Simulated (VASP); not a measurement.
# Al2Cl (P4_2/nmc) in VASP: further runs

The runs below take Al2Cl through single point, with PBE.

Program: VASP 6.6.1. These are calculated values, not measurements. Logs are shortened: lines on timing, memory, paths and dates and some standing lists are left out, and cuts for length are marked.

## (1) The cell of the first run

The structure is tetragonal, space group P4_2/nmc (No. 137). The conventional cell has a = 3.519 Å, b = 3.519 Å, c = 10.496 Å, α = 90.00°, β = 90.00°, γ = 90.00°. Al (site symmetry 2mm) has 4 Cl at 2.71 to 3.64 Å and 8 Al at 2.73 to 3.52 Å within 3.7 Å. Cl (site symmetry -4m2) has 8 Al at 2.71 to 3.64 Å and 4 Cl at 3.52 Å within 3.7 Å.

## (2) Single point, PBE

Contents of INCAR:

```
SYSTEM = Al2Cl
ALGO = Normal ; EDIFF = 1E-6
ENCUT = 500 ; GGA = PE
GGA_COMPAT = .False. ; ISIF = 2
ISMEAR = 0 ; LASPH = .True.
LCHARG = .True. ; LELF = .True.
LREAL = .False. ; LVHAR = .True.
LWAVE = .False. ; NBANDS = 22
NELM = 120 ; PREC = Accurate
SIGMA = 0.1
```

Contents of KPOINTS:

```
k-points
0
Gamma
  10 10 4
  0 0 0
```

Contents of POSCAR:

```
Al2Cl
1.0
    3.5193268029      0.0000000000      0.0000000000
    0.0000000000      3.5193268029      0.0000000000
    0.0000000000      0.0000000000     10.4957935316
Al Cl
4 2
Direct
    0.0000000000      0.5000000000      0.1964108501
    0.0000000000      0.5000000000      0.6964108501
    0.5000000000      0.0000000000      0.3035891499
    0.5000000000      0.0000000000      0.8035891499
    0.0000000000      0.0000000000      0.0000000000
    0.5000000000      0.5000000000      0.5000000000
```

Potentials or basis: VASP PAW PBE potentials, release 64 (Al, Cl).

Command:

```sh
cat potpaw_PBE.64/Al/POTCAR potpaw_PBE.64/Cl/POTCAR > POTCAR
mpirun -np 1 vasp_std > vasp.out
```

OUTCAR:

```text
SYSTEM = Al2Cl
   EDIFF = 1E-6
   ENCUT = 500
   GGA = PE
   ISIF = 2
   ISMEAR = 0
   LASPH = .True.
   LREAL = .False.
   NELM = 120
   PREC = Accurate

 ion  position               nearest neighbor table
   1  0.000  0.500  0.196-   5 2.71   5 2.71   3 2.73   3 2.73   3 2.73   3 2.73
   2  0.000  0.500  0.696-   6 2.71   6 2.71   4 2.73   4 2.73   4 2.73   4 2.73
   3  0.500  0.000  0.304-   6 2.71   6 2.71   1 2.73   1 2.73   1 2.73   1 2.73
   4  0.500  0.000  0.804-   5 2.71   5 2.71   2 2.73   2 2.73   2 2.73   2 2.73
   5  0.000  0.000  0.000-   1 2.71   4 2.71   1 2.71   4 2.71
   6  0.500  0.500  0.500-   2 2.71   3 2.71   3 2.71   2 2.71

  LATTYP: Found a simple tetragonal cell.
 ALAT       =     3.5193268029
 C/A-ratio  =     2.9823298942

  Lattice vectors:

 A1 = (   3.5193268029,   0.0000000000,   0.0000000000)
 A2 = (   0.0000000000,   3.5193268029,   0.0000000000)
 A3 = (   0.0000000000,   0.0000000000,  10.4957935316)

Analysis of symmetry for initial positions (statically):
=====================================================================
 Subroutine PRICEL returns:
 Original cell was already a primitive cell.

 Routine SETGRP: Setting up the symmetry group for a
 simple tetragonal supercell.

 Subroutine GETGRP returns: Found 16 space group operations
 (whereof  8 operations were pure point group operations)
 out of a pool of 16 trial point group operations.

The static configuration has the point symmetry D_2d.
 The point group associated with its full space group is D_4h.

Analysis of symmetry for dynamics (positions and initial velocities):
=====================================================================
 Subroutine PRICEL returns:
 Original cell was already a primitive cell.

 Routine SETGRP: Setting up the symmetry group for a
 simple tetragonal supercell.

 Subroutine GETGRP returns: Found 16 space group operations
 (whereof  8 operations were pure point group operations)
 out of a pool of 16 trial point group operations.

The dynamic configuration has the point symmetry D_2d.
 The point group associated with its full space group is D_4h.

 Subroutine INISYM returns: Found 16 space group operations
 (whereof  8 operations are pure point group operations),
 and found     1 'primitive' translations

----------------------------------------------------------------------------------------

                                     Primitive cell

  volume of cell :     129.9973

  direct lattice vectors                    reciprocal lattice vectors
     3.519326803  0.000000000  0.000000000     0.284145252  0.000000000  0.000000000
     0.000000000  3.519326803  0.000000000     0.000000000  0.284145252  0.000000000
     0.000000000  0.000000000 10.495793532     0.000000000  0.000000000  0.095276264

  length of vectors
     3.519326803  3.519326803 10.495793532     0.284145252  0.284145252  0.095276264

  position of ions in fractional coordinates (direct lattice)
     0.000000000  0.500000000  0.196410850
     0.000000000  0.500000000  0.696410850
     0.500000000  0.000000000  0.303589150
     0.500000000  0.000000000  0.803589150
     0.000000000  0.000000000  0.000000000
     0.500000000  0.500000000  0.500000000

  ion indices of the primitive-cell ions
   primitive index   ion index
                 1           1
                 2           2
                 3           3
                 4           4
                 5           5
                 6           6

----------------------------------------------------------------------------------------

 KPOINTS: k-points

Automatic generation of k-mesh.
 Grid dimensions read from file:
 generate k-points for:   10   10    4

 Generating k-lattice:

  Cartesian coordinates                     Fractional coordinates (reciprocal lattice)
     0.028414525  0.000000000  0.000000000     0.100000000  0.000000000  0.000000000
     0.000000000  0.028414525  0.000000000     0.000000000  0.100000000  0.000000000
     0.000000000  0.000000000  0.023819066     0.000000000  0.000000000  0.250000000

  Length of vectors
     0.028414525  0.028414525  0.023819066

  Shift w.r.t. Gamma in fractional coordinates (k-lattice)
     0.000000000  0.000000000  0.000000000

 Subroutine IBZKPT returns following result:
 ===========================================

 Found     63 irreducible k-points:

 Following reciprocal coordinates:
            Coordinates               Weight
  0.000000  0.000000  0.000000      1.000000
  0.100000  0.000000  0.000000      4.000000
  0.200000  0.000000  0.000000      4.000000
  0.300000  0.000000  0.000000      4.000000
  0.400000  0.000000  0.000000      4.000000
  0.500000  0.000000  0.000000      2.000000
[... 16 lines left out ...]
  0.100000  0.000000  0.250000      8.000000
  0.200000  0.000000  0.250000      8.000000
 [... further k-points ...]
   k-points           NKPTS =     63   k-points in BZ     NKDIM =     63   number of bands    NBANDS=     22
   number of dos      NEDOS =    301   number of ions     NIONS =      6
   total plane-waves  NPLWV =  62720
   dimension x,y,z NGX =    28 NGY =   28 NGZ =   80
   dimension x,y,z NGXF=    56 NGYF=   56 NGZF=  160
   ions per type =               4   2
   NGX,Y,Z   is equivalent  to a cutoff of  13.23, 13.23, 12.67 a.u.
   NGXF,Y,Z  is equivalent  to a cutoff of  26.45, 26.45, 25.34 a.u.
 SYSTEM =  Al2Cl
   PREC   = accura    normal or accurate (medium, high low for compatibility)
   ISTART =      0    job   : 0-new  1-cont  2-samecut
   ICHARG =      2    charge: 1-file 2-atom 10-const
   ISPIN  =      1    spin polarized calculation?
   LNONCOLLINEAR =      F non collinear calculations
   LSORBIT =      F    spin-orbit coupling
   LASPH  =      T    aspherical Exc in radial PAW
   ENCUT  =  500.0 eV  36.75 Ry    6.06 a.u.   6.42  6.42 19.14*2*pi/ulx,y,z
   NELM   =    120;   NELMIN=  2; NELMDL= -5     # of ELM steps
   EDIFF  = 0.1E-05   stopping-criterion for ELM
   LREAL  =      F    real-space projection
   EDIFFG = 0.1E-04   stopping-criterion for IOM
   NSW    =      0    number of steps for IOM
   IBRION =     -1    ionic relax: 0-MD 1-quasi-New 2-CG
   NFREE  =      0    steps in history (QN), initial steepest desc. (CG)
   ISIF   =      2    stress and relaxation
   ISYM   =      2    0-nonsym 1-usesym 2-fastsym
   POTIM  = 0.5000    time-step for ionic-motion
   TEBEG  =    0.0;   TEEND  =   0.0 temperature during run
   PSTRESS=    0.0 pullay stress
   NELECT =      26.0000    total number of electrons
   NUPDOWN=      -1.0000    fix difference up-down
   EMIN   =  10.00;   EMAX   =-10.00  energy-range for DOS
   EFERMI =   0.00;   METHOD = LEGACY
   ISMEAR =     0;   SIGMA  =   0.10  broadening in eV -4-tet -1-fermi 0-gaus
   EFERMI_NEDOS =   21; number of points for ismear=-14 and -15
   IALGO  =     38    algorithm
   IMIX   =      4    mixing-type and parameters
     AMIX     =   0.40;   BMIX     =  1.00
     AMIX_MAG =   1.60;   BMIX_MAG =  1.00
  volume/ion in A,a.u.               =      21.67       146.21
  Fermi-wavevector in a.u.,A,eV,Ry     =   0.957388  1.809200 12.470977  0.916591
  Thomas-Fermi vector in A             =   2.086401
   LORBIT       =      0    0 simple, 1 ext, 2 COOP (PROOUT), +10 PAW based schemes
   GGA     = PE    functional components
   LHFCALC =     F    Hartree Fock is set to
   AEXX    =    0.0000 exact exchange contribution
   IVDW    =     0    specifies the selected vdW correction
   LEPSILON=     F    determine dielectric tensor
   LRPA    =     F    only Hartree local field effects (RPA)
 non-spin polarized calculation
 Gauss-broadening in eV      SIGMA  =   0.10
  energy-cutoff  :      500.00
  volume of cell :      130.00
 maximum number of plane-waves:      3330
 NGX is ok and might be reduce to    28
   NGX = 13   NGY = 13   NGZ = 39

 number of electron      25.9999999 magnetization

 Free energy of the ion-electron system (eV)
  ---------------------------------------------------
  ext. energy  EPLUGINS =         0.00000000
  ---------------------------------------------------
  free energy    TOTEN  =       -19.50019819 eV

  energy without entropy =      -19.48908376  energy(sigma->0) =      -19.49464098

 E-fermi :   5.4625     XC(G=0):  -9.0648

 val. band max:        5.4505372086   @ k =   0.2000   0.2000   0.0000
 cond. band min:       5.4628765242   @ k =   0.3000   0.1000   0.2500
 fundamental gap:      0.0123393155
 Fermi energy:         5.4624698986

 k-point     1 :       0.0000    0.0000    0.0000
  band No.  band energies     occupation
      1     -11.8680      2.00000
      2     -11.8298      2.00000
      3      -4.0238      2.00000
      4      -2.6964      2.00000
      5      -1.6624      2.00000
      6       1.0426      2.00000
[... 14 lines left out ...]
     21       9.9042      0.00000
     22      10.3247      0.00000

 k-point     2 :       0.1000    0.0000    0.0000
  band No.  band energies     occupation
      1     -11.8393      2.00000
      2     -11.8029      2.00000
      3      -3.9186      2.00000
      4      -2.6084      2.00000
      5      -1.6112      2.00000
      6       0.6858      2.00000
[... 14 lines left out ...]
     21      10.2447      0.00000
     22      10.9300      0.00000

 k-point     3 :       0.2000    0.0000    0.0000
  band No.  band energies     occupation
      1     -11.7620      2.00000
      2     -11.7310      2.00000
      3      -3.6076      2.00000
      4      -2.3651      2.00000
      5      -1.4794      2.00000
      6      -0.0535      2.00000
[... 14 lines left out ...]
     21      10.3347      0.00000
     22      11.5482      0.00000
[... 476 lines left out ...]
 k-point    23 :       0.1000    0.0000    0.2500
  band No.  band energies     occupation
      1     -11.8340      2.00000
      2     -11.8083      2.00000
      3      -3.8060      2.00000
      4      -2.9876      2.00000
      5      -1.0909      2.00000
      6       0.5641      2.00000
[... 14 lines left out ...]
     21      10.0350      0.00000
     22      10.9250      0.00000

 k-point    24 :       0.2000    0.0000    0.2500
  band No.  band energies     occupation
      1     -11.7575      2.00000
      2     -11.7356      2.00000
      3      -3.5013      2.00000
      4      -2.7268      2.00000
      5      -1.0140      2.00000
      6      -0.0730      2.00000
[... 14 lines left out ...]
     21      10.3652      0.00000
     22      11.7462      0.00000

 [... further k-points ...]

------------------------ aborting loop because EDIFF is reached ----------------------------------------

  FORCE on cell =-STRESS in cart. coord.  units (eV):
  Direction    XX          YY          ZZ          XY          YZ          ZX
  --------------------------------------------------------------------------------------
  -------------------------------------------------------------------------------------
  Total       -0.0375679     -0.0375679     -0.0290929      0.0000000      0.0000000      0.0000000
  in kB       -0.4630124     -0.4630124     -0.3585609      0.0000000      0.0000000      0.0000000
  external PRESSURE =      -0.4281952 kB  Pullay stress =       0.0000000 kB

 VOLUME and BASIS-vectors are now :
 -----------------------------------------------------------------------------
  energy-cutoff  :      500.00
  volume of cell :      130.00
      direct lattice vectors                 reciprocal lattice vectors
     3.519326803  0.000000000  0.000000000     0.284145252  0.000000000  0.000000000
     0.000000000  3.519326803  0.000000000     0.000000000  0.284145252  0.000000000
     0.000000000  0.000000000 10.495793532     0.000000000  0.000000000  0.095276264

 POSITION                                       TOTAL-FORCE (eV/Angst)
 -----------------------------------------------------------------------------------
      0.00000      1.75966      2.06149         0.000000     -0.000000      0.003060
      0.00000      1.75966      7.30938        -0.000000     -0.000000      0.003060
      1.75966      0.00000      3.18641         0.000000      0.000000     -0.003060
      1.75966      0.00000      8.43431         0.000000      0.000000     -0.003060
      0.00000      0.00000      0.00000         0.000000      0.000000      0.000000
      1.75966      1.75966      5.24790         0.000000     -0.000000      0.000000
 -----------------------------------------------------------------------------------
    total drift:                               -0.000000      0.000000      0.000000

  FREE ENERGIE OF THE ION-ELECTRON SYSTEM (eV)
  ---------------------------------------------------
  free  energy   TOTEN  =       -19.5001981947 eV

  energy  without entropy=      -19.4890837583  energy(sigma->0) =      -19.49464098
```

Run time: 2.3 min. Hardware: 1 thread of Intel Xeon (Emerald Rapids), shared host; peak memory 0.31 GiB.

What came out:

```
Free energy            : -19.5002 eV
Pressure               : 0.0 GPa
Largest force          : 0.003 eV/Å
Band gap on the k mesh : zero (bands 13 and 14 overlap by 4.16 eV)
```

Forces in eV/Å, atoms in the order of the input:
```
Al   0.000  0.000  0.003
Al   0.000  0.000  0.003
Al   0.000  0.000 -0.003
Al   0.000  0.000 -0.003
Cl   0.000  0.000  0.000
Cl   0.000  0.000  0.000
```

Levels at points of the mesh, in eV from the Fermi level:
| k point | band 8 | band 9 | band 10 | band 11 | band 12 | band 13 | band 14 | band 15 | band 16 | band 17 |
| --- | --- | --- | --- | --- | --- | --- | --- | --- | --- | --- |
| (0.00, 0.00, 0.00) | -4.36 | -4.36 | -4.20 | -1.83 | 0.99 | 1.57 | 1.57 | 2.16 | 2.22 | 2.22 |
| (0.50, 0.00, 0.00) | -4.65 | -4.15 | -4.15 | -4.14 | -4.14 | 1.50 | 1.50 | 1.63 | 1.63 | 4.15 |
| (0.50, 0.50, 0.00) | -6.14 | -2.84 | -2.84 | -2.82 | -2.82 | -1.84 | -1.84 | -1.69 | -1.69 | 1.80 |
| (0.00, 0.00, 0.50) | -4.40 | -4.39 | -4.39 | -0.39 | -0.39 | 1.85 | 1.85 | 1.88 | 1.88 | 3.11 |
| (0.50, 0.00, 0.50) | -5.44 | -4.14 | -4.14 | -3.39 | -3.39 | 0.35 | 0.35 | 2.77 | 2.77 | 4.04 |
| (0.50, 0.50, 0.50) | -6.14 | -2.71 | -2.71 | -2.32 | -2.32 | -2.32 | -2.32 | -2.05 | -2.05 | 2.92 |

## (3) Single point, PBE

This run uses another cell than the first one, of 20.28 Å³/atom.

Contents of INCAR:

```
SYSTEM = Al2Cl
ALGO = Normal
EDIFF = 1E-6
ENCUT = 500
GGA = PE
GGA_COMPAT = .FALSE.
ISIF = 2
ISMEAR = 0
LASPH = .TRUE.
LCHARG = .FALSE.
LREAL = .FALSE.
LWAVE = .FALSE.
NBANDS = 22
NELM = 120
PREC = Accurate
SIGMA = 0.1
```

Contents of KPOINTS:

```
k-points
0
G
  6 6 2
  0 0 0
```

Contents of POSCAR:

```
Al2Cl
1.0
    3.4816448360      0.0000000000      0.0000000000
    0.0000000000      3.4816448360      0.0000000000
    0.0000000000      0.0000000000     10.0403109188
Al Cl
4 2
Direct
    0.0000000000      0.5000000000      0.1250000000
    0.0000000000      0.5000000000      0.6250000000
    0.5000000000      0.0000000000      0.3750000000
    0.5000000000      0.0000000000      0.8750000000
    0.0000000000      0.0000000000      0.0000000000
    0.5000000000      0.5000000000      0.5000000000
```

Potentials or basis: VASP PAW PBE potentials, release 64 (Al, Cl).

Command:

```sh
cat potpaw_PBE.64/Al/POTCAR potpaw_PBE.64/Cl/POTCAR > POTCAR
mpirun -np 1 vasp_std > vasp.out
```

Wall time 35 s (1 thread of Intel Xeon 8481C, shared host); peak memory 0.24 GiB.

The run converged. Its results:

- Free energy: -11.9711 eV
- Pressure: 19.3 GPa
- Largest force: 5.116 eV/Å
- Band gap on the k mesh: zero (bands 13 and 14 overlap by 1.80 eV)

Forces in eV/Å, atoms in the order of the input:
```
Al   0.000  0.000  5.116
Al   0.000  0.000  5.116
Al   0.000  0.000 -5.116
Al   0.000  0.000 -5.116
Cl   0.000  0.000  0.000
Cl   0.000  0.000  0.000
```

Stress tensor (GPa, compression positive):
```
19.22  0.00  0.00
 0.00 19.22  0.00
 0.00  0.00 19.56
```

Levels at points of the mesh, in eV from the Fermi level:
| k point | band 11 | band 12 | band 13 | band 14 | band 15 | band 16 |
| --- | --- | --- | --- | --- | --- | --- |
| (0.00, 0.00, 0.00) | -3.03 | -1.10 | 0.13 | 0.59 | 1.53 | 1.63 |
| (0.50, 0.00, 0.00) | -2.60 | -2.60 | 0.37 | 0.37 | 1.58 | 1.58 |
| (0.50, 0.50, 0.00) | -1.40 | -1.40 | -0.09 | -0.09 | 0.33 | 0.33 |
| (0.00, 0.00, 0.50) | -1.81 | -1.81 | 0.39 | 0.39 | 1.73 | 1.73 |
| (0.50, 0.00, 0.50) | -1.84 | -1.84 | -0.11 | -0.11 | 1.36 | 1.36 |
| (0.50, 0.50, 0.50) | -0.91 | -0.91 | -0.91 | -0.91 | -0.21 | -0.21 |

Caveat: the cell stands under pressure; forces of over 1 eV/Å act on the atoms, so gaps and moduli don't describe the material at rest.
